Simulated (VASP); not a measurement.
Crystal: Si2P.

```xyz
12
Lattice="5.7700 0.0000 0.0000 0.0000 5.7700 0.0000 0.0000 0.0000 5.7700" Properties=species:S:1:pos:R:3 pbc="T T T"
Si    3.5485    3.5485    3.5485
Si    2.2214    2.2214    2.2214
Si    3.5485    5.1064    0.6635
Si    2.2214    0.6635    5.1064
Si    5.1064    0.6635    3.5485
Si    0.6635    5.1064    2.2214
Si    0.6635    3.5485    5.1064
Si    5.1064    2.2214    0.6635
P     2.8850    0.0000    2.8850
P     0.0000    0.0000    0.0000
P     2.8850    2.8850    0.0000
P     0.0000    2.8850    2.8850
```

```yaml
Program: VASP 6.6.1
Task: relaxation of cell and atoms
Functional: PBE
Potentials_or_basis: VASP PAW PBE potentials, release 64 (Si, P)
Cutoff: 500 eV
k_mesh: 3 × 3 × 3
Occupations: gaussian, width 0.2 eV
Spin: no spin polarisation
```

At the start: pressure 5.4 GPa; volume 16.01 Å³/atom.

Task: Where does the relaxation end?

Result: Over 5 steps the energy falls by 26.9 meV/atom and the volume is 16.73 Å³/atom (+4.5 %); space group Pa-3 (No. 205, to 0.1 Å) before and after.

The path:
```tsv
step	energy change (eV)	largest force (eV/Å)	pressure (GPa)	volume (Å³)
1	0.0000	0.9370	5.42	192.10
2	-0.2739	0.0313	-2.35	207.55
3	-0.3020	0.2007	-0.75	203.62
4	-0.3197	0.0943	-0.21	201.92
5	-0.3233	0.0233	0.18	200.74
```

Final structure:
```
CELL_PARAMETERS angstrom
5.85523 0.00000 0.00000
0.00000 5.85523 0.00000
0.00000 0.00000 5.85523
ATOMIC_POSITIONS crystal
Si 0.62019 0.62019 0.62019
Si 0.37981 0.37981 0.37981
Si 0.62019 0.87981 0.12019
Si 0.37981 0.12019 0.87981
Si 0.87981 0.12019 0.62019
Si 0.12019 0.87981 0.37981
Si 0.12019 0.62019 0.87981
Si 0.87981 0.37981 0.12019
P 0.50000 0.00000 0.50000
P 0.00000 0.00000 0.00000
P 0.50000 0.50000 0.00000
P 0.00000 0.50000 0.50000
```

Caveat: the k points lie up to 0.36 Å⁻¹ apart in the final cell.

Time and hardware: the PBE cell relaxation behind this (12 atoms in its input) took 1.8 min of wall time on one MPI rank of Intel Xeon (Emerald Rapids). Command: `mpirun -np 1 vasp_std > vasp.out`. The host was shared, so the time is rough.
